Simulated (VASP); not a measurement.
# Te2Mo (P6_3/mmc) in VASP: further runs, part 2 of 2

VASP 6.6.1. The steps go on from the part before.

### 5 Relaxation of shape and atoms at fixed volume, PBE+D3(BJ) (25.14 Å³/atom)

This run uses another cell than the first one, of 25.14 Å³/atom.

The input, INCAR:

```
SYSTEM = Te2Mo
  PREC = Accurate
  ENCUT = 600
  EDIFF = 1E-6
  ISMEAR = 0
  SIGMA = 0.05
  LREAL = .False.
  LASPH = .True.
  NELM = 60
  ALGO = Normal
  ISIF = 4
  LWAVE = .False.
  LCHARG = .False.
  GGA = PE
  IVDW = 12
  IBRION = 2
  NSW = 60
  EDIFFG = -0.01
```

The input, KPOINTS:

```
regular mesh
0
Gamma
  10 10 2
  0 0 0
```

The input, POSCAR:

```
Te2Mo
1.0
    3.5338133265      0.0000000000      0.0000000000
   -1.7669066632      3.0603721130      0.0000000000
    0.0000000000      0.0000000000     13.9493303388
Te Mo
4 2
Direct
    0.3333333333      0.6666666667      0.6190379164
    0.6666666667      0.3333333333      0.1190379164
    0.3333333333      0.6666666667      0.8809620836
    0.6666666667      0.3333333333      0.3809620836
    0.3333333333      0.6666666667      0.2500000000
    0.6666666667      0.3333333333      0.7500000000
```

Potentials or basis: VASP PAW PBE potentials, release 64 (Te, Mo_sv).

On the command line:

```bash
> cat potpaw_PBE.64/Te/POTCAR potpaw_PBE.64/Mo_sv/POTCAR > POTCAR
> mpirun -np 1 vasp_std > vasp.out
```

OUTCAR:

```text
SYSTEM = Te2Mo
   PREC = Accurate
   ENCUT = 600
   EDIFF = 1E-6
   ISMEAR = 0
   LREAL = .False.
   LASPH = .True.
   NELM = 60
   ISIF = 4
   GGA = PE
   IVDW = 12
   IBRION = 2
   NSW = 60
   EDIFFG = -0.01
 IVDW          = 12

 ion  position               nearest neighbor table
   1  0.333  0.667  0.619-   6 2.74   6 2.74   6 2.74   3 3.65
   2  0.667  0.333  0.119-   5 2.74   5 2.74   5 2.74   4 3.65
   3  0.333  0.667  0.881-   6 2.74   6 2.74   6 2.74   1 3.65
   4  0.667  0.333  0.381-   5 2.74   5 2.74   5 2.74   2 3.65
   5  0.333  0.667  0.250-   2 2.74   4 2.74   2 2.74   4 2.74   2 2.74   4 2.74
   6  0.667  0.333  0.750-   1 2.74   3 2.74   1 2.74   3 2.74   1 2.74   3 2.74

  LATTYP: Found a hexagonal cell.
 ALAT       =     3.5338133265
 C/A-ratio  =     3.9473874396

  Lattice vectors:

 A1 = (   3.5338133265,   0.0000000000,   0.0000000000)
 A2 = (  -1.7669066632,   3.0603721130,   0.0000000000)
 A3 = (   0.0000000000,   0.0000000000,  13.9493303388)

Analysis of symmetry for initial positions (statically):
=====================================================================
 Subroutine PRICEL returns:
 Original cell was already a primitive cell.

 Routine SETGRP: Setting up the symmetry group for a
 hexagonal supercell.

[... 157 lines left out ...]
   LEPSILON=     F    determine dielectric tensor
   LRPA    =     F    only Hartree local field effects (RPA)
 conjugate gradient relaxation of ions
 non-spin polarized calculation
 Gauss-broadening in eV      SIGMA  =   0.05
  energy-cutoff  :      600.00
  volume of cell :      150.86
 maximum number of plane-waves:      5064
   NGX = 15   NGY = 15   NGZ = 55

--------------------------------------- Ionic step        1  -------------------------------------------

 number of electron      52.0000003 magnetization

 Free energy of the ion-electron system (eV)
  ---------------------------------------------------
  ext. energy  EPLUGINS =         0.00000000
  ---------------------------------------------------
  free energy    TOTEN  =       -35.99568934 eV

  energy without entropy =      -35.99568934  energy(sigma->0) =      -35.99568934

------------------------ aborting loop because EDIFF is reached ----------------------------------------

 Edisp (eV)   -3.19578

 E8    (eV) :    -1.4735
[... 167 lines left out ...]
--------------------------------------- Ionic step        5  -------------------------------------------

 number of electron      52.0000002 magnetization

 Free energy of the ion-electron system (eV)
  ---------------------------------------------------
  ext. energy  EPLUGINS =         0.00000000
  ---------------------------------------------------
  free energy    TOTEN  =       -36.00548726 eV

  energy without entropy =      -36.00548726  energy(sigma->0) =      -36.00548726

 E-fermi :   8.4395     XC(G=0): -10.4114

 val. band max:        8.0365941312   @ k =   0.0000   0.0000   0.0000
 cond. band min:       8.7563626451   @ k =   0.2000   0.2000   0.0000
 fundamental gap:      0.7197685139
 Fermi energy:         8.4394769389

 k-point     1 :       0.0000    0.0000    0.0000
  band No.  band energies     occupation
      1     -52.7636      2.00000
      2     -52.7636      2.00000
      3     -26.9270      2.00000
      4     -26.9269      2.00000
      5     -26.8027      2.00000
      6     -26.8027      2.00000
[... 805 lines left out ...]
     30       9.6754      0.00000
     31      10.8004      0.00000

 [... further k-points ...]

------------------------ aborting loop because EDIFF is reached ----------------------------------------

 Edisp (eV)   -3.19651

 E8    (eV) :    -1.4740
[... 29 lines left out ...]
  FREE ENERGIE OF THE ION-ELECTRON SYSTEM (eV)
  ---------------------------------------------------
  free  energy   TOTEN  =       -39.2020014804 eV

  energy  without entropy=      -39.2020014804  energy(sigma->0) =      -39.20200148

 reached required accuracy - stopping structural energy minimisation
```

CONTCAR:

```text
Te2Mo
   1.00000000000000
     3.5223346572630621   -0.0000000000043946   -0.0000000000000000
    -1.7611673285854994    3.0504312938384159    0.0000000000000000
     0.0000000000000000    0.0000000000000000   14.0403953088935989
  Te              Mo
     4     2
Direct
     0.3333333332999970    0.6666666667000030    0.6207929150188509
     0.6666666667000030    0.3333333332999970    0.1207929150188509
     0.3333333332999970    0.6666666667000030    0.8792070849811491
     0.6666666667000030    0.3333333332999970    0.3792070849811492
     0.3333333332999970    0.6666666667000030    0.2500000000000000
     0.6666666667000030    0.3333333332999970    0.7500000000000000

  0.00000000E+00  0.00000000E+00  0.00000000E+00
  0.00000000E+00  0.00000000E+00  0.00000000E+00
  0.00000000E+00  0.00000000E+00  0.00000000E+00
  0.00000000E+00  0.00000000E+00  0.00000000E+00
  0.00000000E+00  0.00000000E+00  0.00000000E+00
  0.00000000E+00  0.00000000E+00  0.00000000E+00
```

Wall time 14 min (1 thread of Intel Xeon 8259CL, shared host); peak memory 0.39 GiB.

Results:

| Item | Value |
| --- | --- |
| Free energy | -39.2020 eV |
| Energy gained by relaxing | 1.8 meV/atom |
| Ionic steps | 5 |
| Pressure after relaxing | -1.5 GPa |
| Largest force after relaxing | 0.005 eV/Å |
| Band gap on the k mesh | 0.72 eV (least direct gap 1.15 eV) |
| Dispersion energy per atom | -0.533 eV |

Forces on the atoms (eV/Å):
```
Te   0.000  0.000 -0.005
Te   0.000  0.000 -0.005
Te   0.000  0.000  0.005
Te   0.000  0.000  0.005
Mo   0.000  0.000  0.000
Mo   0.000  0.000  0.000
```

Step by step:
| step | energy change (eV) | largest force (eV/Å) | pressure (GPa) | volume (Å³) |
| --- | --- | --- | --- | --- |
| 1 | 0.0000 | 0.2408 | -2.72 | 150.86 |
| 2 | -0.0067 | 0.0543 | -1.97 | 150.86 |
| 3 | -0.0068 | 0.0311 | -1.90 | 150.86 |
| 4 | -0.0091 | 0.0168 | -1.73 | 150.86 |
| 5 | -0.0105 | 0.0053 | -1.46 | 150.86 |

Final structure:
```
Te Mo
1.0
     3.52233    0.00000    0.00000
    -1.76117    3.05043    0.00000
     0.00000    0.00000   14.04040
Te Mo
4 2
Direct
  0.33333 0.66667 0.62079
  0.66667 0.33333 0.12079
  0.33333 0.66667 0.87921
  0.66667 0.33333 0.37921
  0.33333 0.66667 0.25000
  0.66667 0.33333 0.75000
```

Caveat: spin-orbit coupling is left out, which moves the levels of the heavy elements. A k mesh can miss the band edges.

### 6 The runs side by side

```tsv
task	spin	cell	cutoff (eV)	gap on the mesh (eV)	pressure (GPa)	largest force (eV/Å)
single point	collinear	a = 3.496, b = 3.496, c = 13.701 Å, angles 90.0, 90.0, 120.0°, 6 atoms, atomic positions A	500	0.59	0.0	0.01
relaxation of shape and atoms at fixed volume	off	relaxed from a = 3.520, b = 3.520, c = 13.792 Å, angles 90.0, 90.0, 120.0°, 6 atoms, atomic positions A	600	0.65	-0.9	-
relaxation of shape and atoms at fixed volume	off	relaxed from a = 3.534, b = 3.534, c = 13.949 Å, angles 90.0, 90.0, 120.0°, 6 atoms, atomic positions B	600	0.72	-1.5	0.01
```

Alike in all rows: level PBE+D3(BJ); potentials or basis VASP PAW PBE potentials, release 64 (Te, Mo_sv); k mesh 10 × 10 × 2; smearing gaussian 0.05 eV.

Caveats: spin-orbit coupling is left out, which moves the levels of the heavy elements.

Total energies depend on the potentials used, so only differences within one code and one set of settings carry meaning.

### 7 Against experiment

Step 2. A measured gap of Te2Mo is 0.88 eV (indirect; 300 K; quoted in “Broadband infrared study of pressure-tunable Fano resonance and metallization transition in 2H-MoTe2”, 2022, pmc:9569381); the calculated 0.59 eV misses it by -0.29 eV. Spin-orbit coupling on Mo, Te is left out. The value is that of PBE+D3(BJ) on a finite k mesh, which can miss the band edges, without temperature or zero-point motion. Semilocal functionals fall short of measured gaps as a rule.

Step 3. A measured gap of Te2Mo is 0.88 eV (indirect; 300 K; quoted in “Broadband infrared study of pressure-tunable Fano resonance and metallization transition in 2H-MoTe2”, 2022, pmc:9569381); the calculated 0.59 eV misses it by -0.29 eV. Spin-orbit coupling on Mo, Te is left out. The value is that of PBE+D3(BJ) on a finite k mesh, which can miss the band edges, without temperature or zero-point motion. Semilocal functionals fall short of measured gaps as a rule.
